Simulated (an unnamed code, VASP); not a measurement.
# Two plane-wave programs on AgI

```
Ag I
1.0
     4.59000    0.00000    0.00000
    -2.29500    3.97506    0.00000
     0.00000    0.00000    7.52000
Ag I
2 2
Direct
  0.66667 0.33333 0.63000
  0.33333 0.66667 0.13000
  0.66667 0.33333 0.00000
  0.33333 0.66667 0.50000
```

Alike in both runs: task relaxation of cell and atoms; functional PBEsol; k mesh 8 × 8 × 4; occupations fermi-dirac, width 0.08 eV; no spin polarisation.

```csv
,VASP,unnamed code
version,VASP 6.6.1,unnamed code
potentials or method,"VASP PAW PBE potentials, release 64 (Ag, I)","PAW with the unnamed code's default frozen-core files, scalar-relativistic"
plane-wave cutoff (eV),500,420
valence electrons in the cell,36,72
```

```tsv
	VASP	unnamed code	unnamed code less VASP
relaxed volume (Å³/atom)	33.50	33.54	+0.042
relaxed length of the cell vector where the two differ most in proportion (Å)	7.448	7.454	+0.0056
```

VASP's potentials were made for PBE, not for PBEsol. VASP's potentials hold 36 valence electrons a cell and the unnamed code's 72, so a difference there can come from the potentials and not from the codes.

Spin-orbit coupling is off throughout.

Time and hardware:

|  | VASP | unnamed code |
| --- | --- | --- |
| wall time | not given | 84 s |
| run on | 1 core | 1 thread |
| processor | Intel Xeon 6975P-C (Granite Rapids) | Arm Neoverse V1 |
| launch command | `mpirun -np 1 vasp_std > vasp.out` | `dft run input.yaml --threads 1 --pin off --max-ram 3072MiB --backend cpu --events-out ev --progress --plain --runs-dir out` |

Each run was timed once on a host shared with other jobs, which can slow it. The unnamed code's time covers its whole relaxation, of 5 steps. The unnamed code was a development build.
